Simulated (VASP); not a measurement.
Wanted: the native input for a VASP 6.6.1 run.

* Task: single point
* Functional: LDA
* Potentials or basis: VASP PAW LDA potentials, release 64 (Mg, C)
* Cutoff: 520 eV
* k mesh: 9 × 9 × 1
* Occupations: gaussian, width 0.1 eV
* Spin: no spin polarisation
* Dipole correction: yes
* Further INCAR settings: ALGO = Normal; EDIFF = 1e-06; NBANDS = 14

The structure of Mg4C lies in POSCAR:

```
Mg4C
1.0
    3.1466128692      0.0000000000      0.0000000000
   -1.5733064346      2.7250466806      0.0000000000
    0.0000000000      0.0000000000     23.0605951812
Mg C
4 1
Direct
    0.6666666667      0.3333333333      0.1734560608
    0.3333333333      0.6666666667      0.2827092830
    0.6666666667      0.3333333333      0.3902185408
    0.3333333333      0.6666666667      0.5013138252
    1.0000000000      1.0000000000      0.5473669846
```

The input as run:

INCAR

```
PREC = Accurate
ENCUT = 520
EDIFF = 1E-6
ISMEAR = 0
SIGMA = 0.1
LREAL = False
LASPH = True
NELM = 60
ALGO = Normal
ISIF = 2
LWAVE = False
LCHARG = True
LDIPOL = True
IDIPOL = 3
DIPOL = 0.5 0.5 0.379
LELF = True
LVHAR = True
LVACPOTAV = True
NBANDS = 14
```

KPOINTS

```
regular mesh
0
Gamma
  9 9 1
```

Potentials or basis: VASP PAW LDA potentials, release 64 (Mg, C).

Launch:

```console
$ cat potpaw_LDA.64/Mg/POTCAR potpaw_LDA.64/C/POTCAR > POTCAR
$ mpirun -np 1 vasp_std > vasp.out
```

It gave:

The largest force is 0.059 eV/Å. The band gap on the k mesh is zero (bands 6 and 7 overlap by 0.09 eV).

It took 2.1 min on 1 thread of AMD EPYC 7R13, on a shared host, peak memory 0.25 GiB.
